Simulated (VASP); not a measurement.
Here is a VASP 6.6.1 calculation.

File INCAR:

```
ALGO = Normal
EDIFF = 1E-6
ENCUT = 500
GGA = PE
GGA_COMPAT = False
ISIF = 2
ISMEAR = 0
LASPH = True
LCHARG = True
LELF = True
LMAXMIX = 6
LREAL = False
LVHAR = True
LWAVE = False
NBANDS = 33
NELM = 200
PREC = Accurate
SIGMA = 0.1
```

File KPOINTS:

```
k-points
0
Gamma
  6 6 2
```

The input POSCAR:

```
HoAuCl4
1.0
    4.8385068432      0.0000000000      0.0000000000
   -2.4192534216      4.1902698426      0.0000000000
    0.0000000000      0.0000000000      6.5285162429
Ho Au Cl
1 1 4
Direct
    0.0000000000      0.0000000000      0.5000000000
    0.0000000000      0.0000000000      0.0000000000
    0.3333333333      0.6666666667      0.7316350395
    0.3333333333      0.6666666667      0.2683649605
    0.6666666667      0.3333333333      0.2683649605
    0.6666666667      0.3333333333      0.7316350395
```

Potentials or basis: VASP PAW PBE potentials, release 64 (Ho_3, Au, Cl), 4f in core.

Command:

```sh
$ cat potpaw_PBE.64/Ho_3/POTCAR potpaw_PBE.64/Au/POTCAR potpaw_PBE.64/Cl/POTCAR > POTCAR
$ mpirun -np 1 vasp_std > vasp.out
```

Problem. Estimate the band gap on the k mesh.

Solution. Zero (bands 24 and 25 overlap by 0.36 eV).

Problem. Estimate the largest force.

Solution. 0.013 eV/Å.

Problem. Predict the pressure.

Solution. -0.2 GPa.

Forces on the atoms (eV/Å):
```
Ho   0.000  0.000  0.000
Au   0.000  0.000  0.000
Cl   0.000  0.000 -0.013
Cl   0.000  0.000  0.013
Cl   0.000  0.000  0.013
Cl   0.000  0.000 -0.013
```

Caveat: the k points lie up to 0.48 Å⁻¹ apart; spin-orbit coupling is left out, which moves the levels of the heavy elements; the 4f electrons are frozen in the core, so they carry no moment and show no levels; the run has no spin polarisation. With open d or f shells a metallic result of PBE can be an artefact of self-interaction; +U or a hybrid may open a gap.

Time and hardware: the PBE single point behind this (6 atoms in its input) needed 65 s of wall time on one MPI rank of Intel Xeon Platinum 8488C (Sapphire Rapids). The host was shared, so the time is rough.
